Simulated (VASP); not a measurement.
Here is a VASP 6.6.1 calculation.

The input INCAR:

```
PREC = Accurate
ENCUT = 520
EDIFF = 1E-7
ISMEAR = 0
SIGMA = 0.05
LREAL = F
LASPH = T
NELM = 150
ALGO = Fast
ISIF = 2
LWAVE = F
LCHARG = T
ISPIN = 2
MAGMOM = 6.74 0
LORBIT = 11
LMAXMIX = 6
GGA = PE
LELF = T
LVHAR = T
NBANDS = 22
```

KPOINTS

```
Automatic mesh
0
Gamma
  10 10 10
```

POSCAR

```
CmC
1.0
    0.0000000000      2.7693610972      2.7693610972
    2.7693610972      0.0000000000      2.7693610972
    2.7693610972      2.7693610972      0.0000000000
Cm C
1 1
Direct
    0.0000000000      0.0000000000      0.0000000000
    0.2500000000      0.2500000000      0.2500000000
```

Potentials or basis: VASP PAW PBE potentials, release 64 (Cm, C).

Launch:

```sh
$ cat potpaw_PBE.64/Cm/POTCAR potpaw_PBE.64/C/POTCAR > POTCAR
$ mpirun -np 1 vasp_std > vasp.out
```

Task: Estimate the pressure.

Result: -5.6 GPa.

Task: Estimate the net moment.

Result: 6.02 μB per cell.

Task: Predict the band gap on the k mesh.

Result: Zero (filled and empty bands overlap).

Task: Estimate the site moments.

Result: Cm +6.36; C -0.39 μB.

Caveat: the magnetic or orbital state may not be the lowest; the cell stands under tension; spin-orbit coupling is left out, which moves the levels of the heavy elements.

Cost: the PBE single point behind this (2 atoms in its input) took 2.9 min on one MPI rank of Intel Xeon Platinum 8488C (Sapphire Rapids). The host was shared with other jobs.
